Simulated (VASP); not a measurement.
Set up this calculation in VASP 6.6.1, as the native input.

```
Task                   : single point
Functional             : LDA
Potentials or basis    : VASP PAW LDA potentials, release 64 (Si, C)
Cutoff                 : 600 eV
k mesh                 : 12 × 12 × 6
Occupations            : gaussian, width 0.02 eV
Spin                   : no spin polarisation
Dipole correction      : no
Further INCAR settings : ALGO = Normal; EDIFF = 1e-06; NBANDS = 16
```

The structure of SiC lies in POSCAR:

```
SiC
1.0
    3.0563617583      0.0000000000      0.0000000000
   -1.5281808791      2.6468869258      0.0000000000
    0.0000000000      0.0000000000      5.0159155086
Si C
2 2
Direct
    0.3333333333      0.6666666667      0.0010956160
    0.6666666667      0.3333333333      0.5010956160
    0.3333333333      0.6666666667      0.3769043840
    0.6666666667      0.3333333333      0.8769043840
```

One way to write it, as run:

INCAR

```
ALGO = Normal ; EDIFF = 1E-6
ENCUT = 600 ; GGA = CA
GGA_COMPAT = F ; ISIF = 2
ISMEAR = 0 ; LASPH = T
LCHARG = F ; LREAL = F
LWAVE = F ; NBANDS = 16
NELM = 120 ; PREC = Accurate
SIGMA = 0.02
```

KPOINTS

```
k-points
0
Gamma
  12 12 6
```

Potentials or basis: VASP PAW LDA potentials, release 64 (Si, C).

Run with:

```bash
$ cat potpaw_LDA.64/Si/POTCAR potpaw_LDA.64/C/POTCAR > POTCAR
$ mpirun -np 1 vasp_std > vasp.out
```

It gave:

| Property | Result |
| --- | --- |
| Pressure | 0.2 GPa |
| Band gap on the k mesh | 2.12 eV (least direct gap 3.91 eV) |

It took 44 s on 1 thread of Intel Xeon 8481C (shared host), peak memory 0.17 GiB.
